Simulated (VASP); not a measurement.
# AlAs in VASP: notebook, part 2 of 2

VASP 6.6.1. The steps go on from the part before.

**4. Single point, PBE+D3(BJ) (layers slid over each other)**

Contents of INCAR:

```
PREC = Accurate
ENCUT = 400
EDIFF = 1E-6
ISMEAR = 0
SIGMA = 0.05
LREAL = False
LASPH = True
NELM = 120
ALGO = Normal
ISIF = 2
LWAVE = False
LCHARG = False
LDIPOL = True
IDIPOL = 3
DIPOL = 0.5 0.5 0.372
GGA = PE
IVDW = 12
NBANDS = 16
GGA_COMPAT = False
NELMDL = -8
```

Contents of KPOINTS:

```
regular mesh
0
Gamma
  9 9 1
```

Contents of POSCAR:

```
AlAs
1.0
    4.0381638196      0.0000000000      0.0000000000
   -2.0190819098      3.4971524524      0.0000000000
    0.0000000000      0.0000000000     18.4172774201
Al As
2 2
Direct
    0.3333333333      0.6666666667      0.2692384220
    1.4444444444     -0.4444444444      0.4999260863
    0.6666666667      0.3333333333      0.2443357885
    1.1111111111     -0.1111111111      0.4750234527
```

Potentials or basis: VASP PAW PBE potentials, release 64 (Al, As).

Launch:

```bash
cat potpaw_PBE.64/Al/POTCAR potpaw_PBE.64/As/POTCAR > POTCAR
mpirun -np 1 vasp_std > vasp.out
```

OUTCAR:

```text
PREC = Accurate
   ENCUT = 400
   EDIFF = 1E-6
   ISMEAR = 0
   LREAL = False
   LASPH = True
   NELM = 120
   ISIF = 2
   GGA = PE
   IVDW = 12
   NELMDL = -8
 IVDW          = 12

 ion  position               nearest neighbor table
   1  0.333  0.667  0.269-   3 2.38   3 2.38   3 2.38
   2  0.444  0.556  0.500-   4 2.38   4 2.38   4 2.38
   3  0.667  0.333  0.244-   1 2.38   1 2.38   1 2.38
   4  0.111  0.889  0.475-   2 2.38   2 2.38   2 2.38

  LATTYP: Found a hexagonal cell.
 ALAT       =     4.0381638196
 C/A-ratio  =     4.5608049210

  Lattice vectors:

 A1 = (   4.0381638196,   0.0000000000,   0.0000000000)
 A2 = (  -2.0190819098,   3.4971524524,   0.0000000000)
 A3 = (   0.0000000000,   0.0000000000,  18.4172774201)

Analysis of symmetry for initial positions (statically):
=====================================================================
 Subroutine PRICEL returns:
 Original cell was already a primitive cell.

 Routine SETGRP: Setting up the symmetry group for a
 hexagonal supercell.

 Subroutine GETGRP returns: Found  2 space group operations
 (whereof  2 operations were pure point group operations)
 out of a pool of 24 trial point group operations.

The static configuration has the point symmetry C_1h.

Analysis of symmetry for dynamics (positions and initial velocities):
=====================================================================
 Subroutine PRICEL returns:
 Original cell was already a primitive cell.

 Routine SETGRP: Setting up the symmetry group for a
 hexagonal supercell.

 Subroutine GETGRP returns: Found  2 space group operations
 (whereof  2 operations were pure point group operations)
 out of a pool of 24 trial point group operations.

The dynamic configuration has the point symmetry C_1h.

 Subroutine INISYM returns: Found  2 space group operations
 (whereof  2 operations are pure point group operations),
 and found     1 'primitive' translations

----------------------------------------------------------------------------------------

                                     Primitive cell

  volume of cell :     260.0902

  direct lattice vectors                    reciprocal lattice vectors
     4.038163820  0.000000000  0.000000000     0.247637304  0.142973464  0.000000000
    -2.019081910  3.497152452  0.000000000     0.000000000  0.285946928  0.000000000
     0.000000000  0.000000000 18.417277420     0.000000000  0.000000000  0.054296842

  length of vectors
     4.038163820  4.038163820 18.417277420     0.285946928  0.285946928  0.054296842

  position of ions in fractional coordinates (direct lattice)
     0.333333333  0.666666667  0.269238422
     0.444444444  0.555555556  0.499926086
     0.666666667  0.333333333  0.244335789
     0.111111111  0.888888889  0.475023453

  ion indices of the primitive-cell ions
   primitive index   ion index
                 1           1
                 2           2
                 3           3
                 4           4

----------------------------------------------------------------------------------------

 KPOINTS: regular mesh

Automatic generation of k-mesh.
 Grid dimensions read from file:
 generate k-points for:    9    9    1

 Generating k-lattice:

  Cartesian coordinates                     Fractional coordinates (reciprocal lattice)
     0.027515256  0.015885940  0.000000000     0.111111111  0.000000000  0.000000000
     0.000000000  0.031771881  0.000000000     0.000000000  0.111111111  0.000000000
[... 43 lines left out ...]
   dimension x,y,z NGXF=    56 NGYF=   56 NGZF=  240
   ions per type =               2   2
   NGX,Y,Z   is equivalent  to a cutoff of  11.53, 11.53, 10.83 a.u.
   NGXF,Y,Z  is equivalent  to a cutoff of  23.05, 23.05, 21.66 a.u.
 SYSTEM =  unknown system
   PREC   = accura    normal or accurate (medium, high low for compatibility)
   ISTART =      0    job   : 0-new  1-cont  2-samecut
   ICHARG =      2    charge: 1-file 2-atom 10-const
   ISPIN  =      1    spin polarized calculation?
   LNONCOLLINEAR =      F non collinear calculations
   LSORBIT =      F    spin-orbit coupling
   LASPH  =      T    aspherical Exc in radial PAW
   ENCUT  =  400.0 eV  29.40 Ry    5.42 a.u.   6.59  6.59 30.03*2*pi/ulx,y,z
   NELM   =    120;   NELMIN=  2; NELMDL= -8     # of ELM steps
   EDIFF  = 0.1E-05   stopping-criterion for ELM
   LREAL  =      F    real-space projection
   EDIFFG = 0.1E-04   stopping-criterion for IOM
   NSW    =      0    number of steps for IOM
   IBRION =     -1    ionic relax: 0-MD 1-quasi-New 2-CG
   NFREE  =      0    steps in history (QN), initial steepest desc. (CG)
   ISIF   =      2    stress and relaxation
   ISYM   =      2    0-nonsym 1-usesym 2-fastsym
   POTIM  = 0.5000    time-step for ionic-motion
   TEBEG  =    0.0;   TEEND  =   0.0 temperature during run
   PSTRESS=    0.0 pullay stress
   NELECT =      16.0000    total number of electrons
   NUPDOWN=      -1.0000    fix difference up-down
   EMIN   =  10.00;   EMAX   =-10.00  energy-range for DOS
   EFERMI =   0.00;   METHOD = LEGACY
   ISMEAR =     0;   SIGMA  =   0.05  broadening in eV -4-tet -1-fermi 0-gaus
   EFERMI_NEDOS =   21; number of points for ismear=-14 and -15
   IALGO  =     38    algorithm
   IMIX   =      4    mixing-type and parameters
     AMIX     =   0.40;   BMIX     =  1.00
     AMIX_MAG =   1.60;   BMIX_MAG =  1.00
  volume/ion in A,a.u.               =      65.02       438.79
  Fermi-wavevector in a.u.,A,eV,Ry     =   0.646259  1.221253  5.682489  0.417651
  Thomas-Fermi vector in A             =   1.714184
   LORBIT       =      0    0 simple, 1 ext, 2 COOP (PROOUT), +10 PAW based schemes
   GGA     = PE    functional components
   LHFCALC =     F    Hartree Fock is set to
   AEXX    =    0.0000 exact exchange contribution
   IVDW    =    12    specifies the selected vdW correction
   LEPSILON=     F    determine dielectric tensor
   LRPA    =     F    only Hartree local field effects (RPA)
 non-spin polarized calculation
 Gauss-broadening in eV      SIGMA  =   0.05
  energy-cutoff  :      400.00
  volume of cell :      260.09
 maximum number of plane-waves:      4789
   NGX = 13   NGY = 13   NGZ = 61

 number of electron      16.0000000 magnetization

 dipolmoment           0.000000      0.000000     -0.125992 electrons x Angstroem

 Free energy of the ion-electron system (eV)
  ---------------------------------------------------
  ext. energy  EPLUGINS =         0.00000000
  ---------------------------------------------------
  free energy    TOTEN  =       -16.79040604 eV

  energy without entropy =      -16.79040604  energy(sigma->0) =      -16.79040604

 E-fermi :  -1.4305     XC(G=0):  -4.0937

 val. band max:       -1.6887917223   @ k =   0.3333   0.3333   0.0000
 cond. band min:      -0.6995257521   @ k =   0.0000   0.0000   0.0000
 fundamental gap:      0.9892659702
 Fermi energy:        -1.4304550025

 k-point     1 :       0.0000    0.0000    0.0000
  band No.  band energies     occupation
      1     -13.3784      2.00000
      2     -12.5461      2.00000
      3      -4.8087      2.00000
      4      -3.5192      2.00000
      5      -3.0312      2.00000
      6      -3.0193      2.00000
[... 433 lines left out ...]
      3      -7.4087      2.00000
      4      -6.5647      2.00000
      5      -5.3222      2.00000
      6      -4.5107      2.00000
[... 8 lines left out ...]
     15       4.3478      0.00000
     16       4.7644      0.00000

 [... further k-points ...]

------------------------ aborting loop because EDIFF is reached ----------------------------------------

 vacuum level on the upper side and lower side of the slab       (xc-potential included)        -0.797         0.763

 Edisp (eV)   -0.70889

 E8    (eV) :    -0.3181

  FORCE on cell =-STRESS in cart. coord.  units (eV):
  Direction    XX          YY          ZZ          XY          YZ          ZX
  --------------------------------------------------------------------------------------
  -------------------------------------------------------------------------------------
  Total      -0.02980     0.08867    -0.60645     0.10260    -0.03894     0.06745
  in kB      -0.18359     0.54620    -3.73575     0.63202    -0.23989     0.41550
  external pressure =       -1.12 kB  Pullay stress =        0.00 kB

 VOLUME and BASIS-vectors are now :
 -----------------------------------------------------------------------------
  energy-cutoff  :      400.00
  volume of cell :      260.09
      direct lattice vectors                 reciprocal lattice vectors
     4.038163820  0.000000000  0.000000000     0.247637304  0.142973464  0.000000000
    -2.019081910  3.497152452  0.000000000     0.000000000  0.285946928  0.000000000
     0.000000000  0.000000000 18.417277420     0.000000000  0.000000000  0.054296842

 POSITION                                       TOTAL-FORCE (eV/Angst)
 -----------------------------------------------------------------------------------
     -0.00000      2.33143      4.95864        -0.032916      0.019004      0.135153
      0.67303      1.94286      9.20728         0.021049     -0.012153     -0.031852
      2.01908      1.16572      4.50000         0.015690     -0.009059      0.014533
     -1.34605      3.10858      8.74864        -0.003824      0.002208     -0.117833
 -----------------------------------------------------------------------------------
    total drift:                                0.000016     -0.000009      0.000014

  FREE ENERGIE OF THE ION-ELECTRON SYSTEM (eV)
  ---------------------------------------------------
  free  energy   TOTEN  =       -17.4992939627 eV

  energy  without entropy=      -17.4992939627  energy(sigma->0) =      -17.49929396

 vacuum level on the upper side and lower side of the slab         2.287         3.912
```

Wall time 2.4 min (1 thread of Intel Xeon 8481C, shared host); peak memory 0.32 GiB.

Results:

| Quantity | Value |
| --- | --- |
| Free energy | -17.4993 eV |
| Largest force | 0.140 eV/Å |
| Band gap on the k mesh | 0.99 eV (least direct gap 1.14 eV) |
| Dispersion energy per atom | -0.177 eV |

Forces on the atoms (eV/Å):
```
Al  -0.033  0.019  0.135
Al   0.021 -0.012 -0.032
As   0.016 -0.009  0.015
As  -0.004  0.002 -0.118
```

Caveat: the cell differs from its parent crystal (layers slid over each other).

**5. Single point, PBE+D3(BJ) (layers slid over each other)**

Changes to INCAR since step 4:

```diff
@@ -14,3 +14,3 @@
 IDIPOL = 3
-DIPOL = 0.5 0.5 0.372
+DIPOL = 0.5 0.5 0.391
 GGA = PE
```

Contents of KPOINTS:

```
Automatic mesh
0
Gamma
  9 9 1
```

Contents of POSCAR:

```
AlAs
1.0
    4.0381638196      0.0000000000      0.0000000000
   -2.0190819098      3.4971524524      0.0000000000
    0.0000000000      0.0000000000     18.4172774201
Al As
2 2
Direct
    0.3333333333      0.6666666667      0.2692384220
    0.7777777778      0.2222222222      0.5368479387
    0.6666666667      0.3333333333      0.2443357885
    0.4444444444      0.5555555556      0.5119453052
```

Launch:

```bash
cat potpaw_PBE.64/Al/POTCAR potpaw_PBE.64/As/POTCAR > POTCAR
mpirun -np 1 vasp_std > vasp.out
```

It took 99 s on 1 thread of Intel Xeon (Emerald Rapids), shared host; peak memory 0.32 GiB.

It converged, with:

```
Free energy                : -17.4174 eV
Largest force              : 0.087 eV/Å
Band gap on the k mesh     : 0.93 eV (least direct gap 1.27 eV)
Dispersion energy per atom : -0.160 eV
```

Forces on the atoms (eV/Å):
```
Al   0.004 -0.002  0.087
Al   0.002 -0.001 -0.040
As   0.010 -0.006  0.027
As  -0.016  0.009 -0.073
```

Levels at points of the mesh, in eV from the valence-band top:
```
           k point  band 4  band 5  band 6  band 7  band 8  band 9  band 10  band 11  band 12  band 13
(0.00, 0.00, 0.00)   -2.01   -1.41   -1.41   -0.52   -0.52    0.93     1.85     2.86     3.90     3.90
```

Caveat: the cell differs from its parent crystal (layers slid over each other).

**6. Overview**

| cell | gap on the mesh (eV) | largest force (eV/Å) |
| --- | --- | --- |
| as given, atomic positions A | 0.72 | 0.32 |
| as given, atomic positions B | 0.72 | 0.31 |
| as given, atomic positions C | 0.99 | 0.14 |
| as given, atomic positions D | 0.93 | 0.09 |

Alike in all rows: task single point; level PBE+D3(BJ); potentials or basis VASP PAW PBE potentials, release 64 (Al, As); no spin polarisation; k mesh 9 × 9 × 1; cutoff (eV) 400; smearing gaussian 0.05 eV.

Caveats: semilocal functionals underestimate gaps, and a narrow one can read as zero (at least some runs).

Total energies depend on the potentials used, so only differences within one code and one set of settings carry meaning.
